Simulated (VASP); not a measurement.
# Ca (Im-3m) in VASP: a series of runs

Runs on Ca. Level: PBE. Tasks: single point.

Everything below comes from runs of VASP 6.6.1. Logs are shortened: lines on timing, memory, paths and dates and some standing lists are left out, and cuts for length are marked.

### Step 1. The cell of the first run

Symmetry: Im-3m, No. 229, cubic system. The conventional cell has a = 4.381 Å, b = 4.381 Å, c = 4.381 Å, α = 90.00°, β = 90.00°, γ = 90.00°. Within 5.0 Å of Ca (site symmetry m-3m) lie 14 Ca at 3.79 to 4.38 Å.

This isn't the form of Ca at room conditions, which is fcc.

### Step 2. Single point, PBE

Contents of INCAR:

```
SYSTEM = Ca
PREC = Accurate
ENCUT = 520
EDIFF = 1E-6
ISMEAR = -1
SIGMA = 0.08
LREAL = .False.
LASPH = .True.
NELM = 80
ALGO = Normal
ISIF = 2
LWAVE = .False.
LCHARG = .True.
GGA = PE
LELF = .True.
LVHAR = .True.
NBANDS = 11
```

Contents of KPOINTS:

```
regular mesh
0
Gamma
  13 13 13
  0 0 0
```

Contents of POSCAR:

```
Ca
1.0
   -2.1904079708      2.1904079708      2.1904079708
    2.1904079708     -2.1904079708      2.1904079708
    2.1904079708      2.1904079708     -2.1904079708
Ca
1
Direct
    0.0000000000      0.0000000000      0.0000000000
```

Potentials or basis: VASP PAW PBE potentials, release 64 (Ca_sv).

The run is started by

```console
cat potpaw_PBE.64/Ca_sv/POTCAR > POTCAR
mpirun -np 1 vasp_std > vasp.out
```

OUTCAR:

```text
SYSTEM = Ca
   PREC = Accurate
   ENCUT = 520
   EDIFF = 1E-6
   ISMEAR = -1
   LREAL = .False.
   LASPH = .True.
   NELM = 80
   ISIF = 2
   GGA = PE

 ion  position               nearest neighbor table
   1  0.000  0.000  0.000-

  LATTYP: Found a body centered cubic cell.
 ALAT       =     4.3808159416

  Lattice vectors:

 A1 = (  -2.1904079708,   2.1904079708,   2.1904079708)
 A2 = (   2.1904079708,  -2.1904079708,   2.1904079708)
 A3 = (   2.1904079708,   2.1904079708,  -2.1904079708)

Analysis of symmetry for initial positions (statically):
=====================================================================
 Subroutine PRICEL returns:
 Original cell was already a primitive cell.

 Routine SETGRP: Setting up the symmetry group for a
 body centered cubic supercell.

 Subroutine GETGRP returns: Found 48 space group operations
 (whereof 48 operations were pure point group operations)
 out of a pool of 48 trial point group operations.

The static configuration has the point symmetry O_h .

Analysis of symmetry for dynamics (positions and initial velocities):
=====================================================================
 Subroutine PRICEL returns:
 Original cell was already a primitive cell.

 Routine SETGRP: Setting up the symmetry group for a
 body centered cubic supercell.

 Subroutine GETGRP returns: Found 48 space group operations
 (whereof 48 operations were pure point group operations)
 out of a pool of 48 trial point group operations.

The dynamic configuration has the point symmetry O_h .

 Subroutine INISYM returns: Found 48 space group operations
 (whereof 48 operations are pure point group operations),
 and found     1 'primitive' translations

----------------------------------------------------------------------------------------

                                     Primitive cell

  volume of cell :      42.0373

  direct lattice vectors                    reciprocal lattice vectors
    -2.190407971  2.190407971  2.190407971     0.000000000  0.228267979  0.228267979
     2.190407971 -2.190407971  2.190407971     0.228267979  0.000000000  0.228267979
     2.190407971  2.190407971 -2.190407971     0.228267979  0.228267979  0.000000000

  length of vectors
     3.793897895  3.793897895  3.793897895     0.322819671  0.322819671  0.322819671

  position of ions in fractional coordinates (direct lattice)
     0.000000000  0.000000000  0.000000000

  ion indices of the primitive-cell ions
   primitive index   ion index
                 1           1

----------------------------------------------------------------------------------------

 KPOINTS: regular mesh

Automatic generation of k-mesh.
 Grid dimensions read from file:
 generate k-points for:   13   13   13

 Generating k-lattice:

  Cartesian coordinates                     Fractional coordinates (reciprocal lattice)
     0.000000000  0.017559075  0.017559075     0.076923077  0.000000000  0.000000000
     0.017559075  0.000000000  0.017559075     0.000000000  0.076923077  0.000000000
     0.017559075  0.017559075  0.000000000     0.000000000  0.000000000  0.076923077

  Length of vectors
     0.024832282  0.024832282  0.024832282

  Shift w.r.t. Gamma in fractional coordinates (k-lattice)
     0.000000000  0.000000000  0.000000000

 Subroutine IBZKPT returns following result:
 ===========================================

 Found     84 irreducible k-points:

 Following reciprocal coordinates:
            Coordinates               Weight
  0.000000  0.000000  0.000000      1.000000
  0.076923  0.000000  0.000000     12.000000
  0.153846  0.000000  0.000000     12.000000
  0.230769  0.000000  0.000000     12.000000
  0.307692  0.000000  0.000000     12.000000
  0.384615  0.000000  0.000000     12.000000
[... 16 lines left out ...]
  0.153846  0.076923  0.076923     24.000000
  0.230769  0.076923  0.076923     24.000000
 [... further k-points ...]
   k-points           NKPTS =     84   k-points in BZ     NKDIM =     84   number of bands    NBANDS=     11
   number of dos      NEDOS =    301   number of ions     NIONS =      1
   total plane-waves  NPLWV =  21952
   dimension x,y,z NGX =    28 NGY =   28 NGZ =   28
   dimension x,y,z NGXF=    56 NGYF=   56 NGZF=   56
   ions per type =               1
   NGX,Y,Z   is equivalent  to a cutoff of  12.27, 12.27, 12.27 a.u.
   NGXF,Y,Z  is equivalent  to a cutoff of  24.54, 24.54, 24.54 a.u.
 SYSTEM =  Ca
   PREC   = accura    normal or accurate (medium, high low for compatibility)
   ISTART =      0    job   : 0-new  1-cont  2-samecut
   ICHARG =      2    charge: 1-file 2-atom 10-const
   ISPIN  =      1    spin polarized calculation?
   LNONCOLLINEAR =      F non collinear calculations
   LSORBIT =      F    spin-orbit coupling
   LASPH  =      T    aspherical Exc in radial PAW
   ENCUT  =  520.0 eV  38.22 Ry    6.18 a.u.   7.05  7.05  7.05*2*pi/ulx,y,z
   NELM   =     80;   NELMIN=  2; NELMDL= -5     # of ELM steps
   EDIFF  = 0.1E-05   stopping-criterion for ELM
   LREAL  =      F    real-space projection
   EDIFFG = 0.1E-04   stopping-criterion for IOM
   NSW    =      0    number of steps for IOM
   IBRION =     -1    ionic relax: 0-MD 1-quasi-New 2-CG
   NFREE  =      0    steps in history (QN), initial steepest desc. (CG)
   ISIF   =      2    stress and relaxation
   ISYM   =      2    0-nonsym 1-usesym 2-fastsym
   POTIM  = 0.5000    time-step for ionic-motion
   TEBEG  =    0.0;   TEEND  =   0.0 temperature during run
   PSTRESS=    0.0 pullay stress
   NELECT =      10.0000    total number of electrons
   NUPDOWN=      -1.0000    fix difference up-down
   EMIN   =  10.00;   EMAX   =-10.00  energy-range for DOS
   EFERMI =   0.00;   METHOD = LEGACY
   ISMEAR =    -1;   SIGMA  =   0.08  broadening in eV -4-tet -1-fermi 0-gaus
   EFERMI_NEDOS =   21; number of points for ismear=-14 and -15
   IALGO  =     38    algorithm
   IMIX   =      4    mixing-type and parameters
     AMIX     =   0.40;   BMIX     =  1.00
     AMIX_MAG =   1.60;   BMIX_MAG =  1.00
  volume/ion in A,a.u.               =      42.04       283.68
  Fermi-wavevector in a.u.,A,eV,Ry     =   1.014370  1.916882 13.999673  1.028947
  Thomas-Fermi vector in A             =   2.147594
   LORBIT       =      0    0 simple, 1 ext, 2 COOP (PROOUT), +10 PAW based schemes
   GGA     = PE    functional components
   LHFCALC =     F    Hartree Fock is set to
   AEXX    =    0.0000 exact exchange contribution
   IVDW    =     0    specifies the selected vdW correction
   LEPSILON=     F    determine dielectric tensor
   LRPA    =     F    only Hartree local field effects (RPA)
 non-spin polarized calculation
  energy-cutoff  :      520.00
  volume of cell :       42.04
 maximum number of plane-waves:      1157
   NGX = 15   NGY = 15   NGZ = 15

 number of electron      10.0000003 magnetization

 Free energy of the ion-electron system (eV)
  ---------------------------------------------------
  ext. energy  EPLUGINS =         0.00000000
  ---------------------------------------------------
  free energy    TOTEN  =        -1.93001173 eV

  energy without entropy =       -1.89839979  energy(sigma->0) =       -1.91420576

 E-fermi :   2.0211     XC(G=0):  -7.7463

 val. band max:        2.0075938245   @ k =  -0.4615  -0.4615   0.1538
 cond. band min:       2.0261129848   @ k =  -0.4615  -0.4615   0.2308
 fundamental gap:      0.0185191604
 Fermi energy:         2.0211106303

 k-point     1 :       0.0000    0.0000    0.0000
  band No.  band energies     occupation
      1     -40.0232      2.00000
      2     -20.9385      2.00000
      3     -20.9385      2.00000
      4     -20.9385      2.00000
      5      -2.0521      2.00000
      6       4.3271      0.00000
      7       4.3271      0.00000
      8       4.3271      0.00000
      9       5.3852      0.00000
     10       5.3852      0.00000
     11      12.2440      0.00000

 k-point     2 :       0.0769    0.0000    0.0000
  band No.  band energies     occupation
      1     -40.0223      2.00000
      2     -20.9468      2.00000
      3     -20.9413      2.00000
      4     -20.9385      2.00000
      5      -1.9445      2.00000
      6       4.2598      0.00000
      7       4.2855      0.00000
      8       4.4083      0.00000
      9       5.3053      0.00000
     10       5.3870      0.00000
     11      12.1174      0.00000

 k-point     3 :       0.1538    0.0000    0.0000
  band No.  band energies     occupation
      1     -40.0199      2.00000
      2     -20.9697      2.00000
      3     -20.9489      2.00000
      4     -20.9384      2.00000
      5      -1.6283      2.00000
      6       4.0832      0.00000
      7       4.0951      0.00000
      8       4.6466      0.00000
      9       5.1873      0.00000
     10       5.3993      0.00000
     11      11.4416      0.00000

 k-point     4 :       0.2308    0.0000    0.0000
  band No.  band energies     occupation
      1     -40.0165      2.00000
      2     -21.0018      2.00000
      3     -20.9596      2.00000
      4     -20.9384      2.00000
      5      -1.1232      2.00000
      6       3.7015      0.00000
      7       3.8551      0.00000
      8       5.0242      0.00000
      9       5.1860      0.00000
     10       5.4363      0.00000
     11      10.2166      0.00000

 k-point     5 :       0.3077    0.0000    0.0000
  band No.  band energies     occupation
      1     -40.0130      2.00000
      2     -21.0355      2.00000
      3     -20.9710      2.00000
      4     -20.9384      2.00000
      5      -0.4658      2.00000
      6       3.1983      0.00000
      7       3.6343      0.00000
      8       5.2572      0.00000
      9       5.5037      0.00000
     10       5.5045      0.00000
     11       8.9621      0.00000
[... 211 lines left out ...]
 k-point    21 :       0.3077    0.3077    0.0000
  band No.  band energies     occupation
      1     -40.0063      2.00000
      2     -21.0467      2.00000
      3     -21.0248      2.00000
      4     -20.9560      2.00000
      5       1.8790      1.71044
      6       2.3106      0.05225
      7       2.6361      0.00092
      8       5.4321      0.00000
      9       5.5509      0.00000
     10       6.6585      0.00000
     11       7.1363      0.00000

 k-point    22 :       0.0769    0.0769    0.0769
  band No.  band energies     occupation
      1     -40.0185      2.00000
      2     -20.9860      2.00000
      3     -20.9445      2.00000
      4     -20.9445      2.00000
      5      -1.4224      2.00000
      6       3.9240      0.00000
      7       3.9240      0.00000
      8       4.8628      0.00000
      9       5.3093      0.00000
     10       5.3093      0.00000
     11      11.3813      0.00000

 k-point    23 :       0.1538    0.0769    0.0769
  band No.  band energies     occupation
      1     -40.0155      2.00000
      2     -21.0131      2.00000
      3     -20.9555      2.00000
      4     -20.9450      2.00000
      5      -0.9258      2.00000
      6       3.5778      0.00000
      7       3.6695      0.00000
      8       5.2463      0.00000
      9       5.2867      0.00000
     10       5.4255      0.00000
     11      10.2344      0.00000

 k-point    24 :       0.2308    0.0769    0.0769
  band No.  band energies     occupation
      1     -40.0123      2.00000
      2     -21.0392      2.00000
      3     -20.9697      2.00000
      4     -20.9454      2.00000
      5      -0.2770      2.00000
      6       3.1414      0.00000
      7       3.4486      0.00000
      8       5.3301      0.00000
      9       5.5257      0.00000
     10       5.7155      0.00000
     11       8.8785      0.00000

 [... further k-points ...]

------------------------ aborting loop because EDIFF is reached ----------------------------------------

  FORCE on cell =-STRESS in cart. coord.  units (eV):
  Direction    XX          YY          ZZ          XY          YZ          ZX
  --------------------------------------------------------------------------------------
  -------------------------------------------------------------------------------------
  Total        0.0171765      0.0171765      0.0171765      0.0000000      0.0000000     -0.0000000
  in kB        0.6546511      0.6546511      0.6546511      0.0000000      0.0000000     -0.0000000
  external PRESSURE =       0.6546511 kB  Pullay stress =       0.0000000 kB

 VOLUME and BASIS-vectors are now :
 -----------------------------------------------------------------------------
  energy-cutoff  :      520.00
  volume of cell :       42.04
      direct lattice vectors                 reciprocal lattice vectors
    -2.190407971  2.190407971  2.190407971     0.000000000  0.228267979  0.228267979
     2.190407971 -2.190407971  2.190407971     0.228267979  0.000000000  0.228267979
     2.190407971  2.190407971 -2.190407971     0.228267979  0.228267979  0.000000000

 POSITION                                       TOTAL-FORCE (eV/Angst)
 -----------------------------------------------------------------------------------
      0.00000      0.00000      0.00000         0.000000     -0.000000      0.000000
 -----------------------------------------------------------------------------------
    total drift:                                0.000000     -0.000000     -0.000000

  FREE ENERGIE OF THE ION-ELECTRON SYSTEM (eV)
  ---------------------------------------------------
  free  energy   TOTEN  =        -1.9300117277 eV

  energy  without entropy=       -1.8983997912  energy(sigma->0) =       -1.91420576
```

Run time: 29 s. Hardware: 1 thread of Intel Xeon 8259CL, shared host; peak memory 0.18 GiB.

What came out:

```yaml
Free_energy: -1.9300 eV
Pressure: 0.1 GPa
Band_gap_on_the_k_mesh: zero (bands 5 and 6 overlap by 0.22 eV)
```

Levels at points of the mesh, in eV from the Fermi level:
| k point | band 3 | band 4 | band 5 | band 6 | band 7 | band 8 |
| --- | --- | --- | --- | --- | --- | --- |
| (0.00, 0.00, 0.00) | -22.96 | -22.96 | -4.07 | 2.31 | 2.31 | 2.31 |

[end of part 1 of 3]

The gap in the log of VASP goes by the Fermi energy; the results here count the filled bands.